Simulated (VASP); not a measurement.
**BaGaH: single point with r2SCAN**

Crystal: BaGaH.

```
Ba H Ga
1.0
     4.11395   -0.00285    0.05800
    -2.05944    3.58840   -0.04464
     0.07106   -0.02213    5.12723
Ba H Ga
1 1 1
Direct
  0.96954 0.97284 0.05708
  0.70293 0.36555 0.85440
  0.71819 0.33706 0.55574
```

- Program: VASP 6.6.1
- Task: single point
- Functional: r2SCAN
- Potentials or basis: VASP PAW PBE potentials, release 64 (Ba_sv, H, Ga_d)
- Cutoff: 440 eV
- k mesh: 5 × 5 × 4, shifted
- Occupations: fermi-dirac, width 0.0562 eV
- Spin: no spin polarisation

| Item | Value |
| --- | --- |
| Pressure | 3.1 GPa |
| Largest force | 2.140 eV/Å |
| Band gap on the k mesh | zero (bands 12 and 13 overlap by 1.45 eV) |

Forces on the atoms (eV/Å):
```
Ba   0.282  0.510  0.559
H   -0.231 -0.378  1.577
Ga  -0.051 -0.132 -2.136
```

Stress tensor (GPa, compression positive):
```
 1.21 -1.06 -0.94
-1.06  3.49  1.39
-0.94  1.39  4.47
```

Levels at points of the mesh, in eV from the Fermi level:
```
           k point  band 10  band 11  band 12  band 13  band 14  band 15
(0.00, 0.10, 0.12)    -8.46    -3.46    -0.07     0.96     1.47     3.35
```

Wall time 3.8 min on 1 thread of Intel(R) Xeon(R) Processor (Emerald Rapids), with other jobs on the host, peak memory 0.21 GiB.

Caveat: the cell stands under pressure; the PAW data sets were made with another functional, which shifts forces and pressure a little; spin-orbit coupling is left out, which moves the levels of the heavy elements.
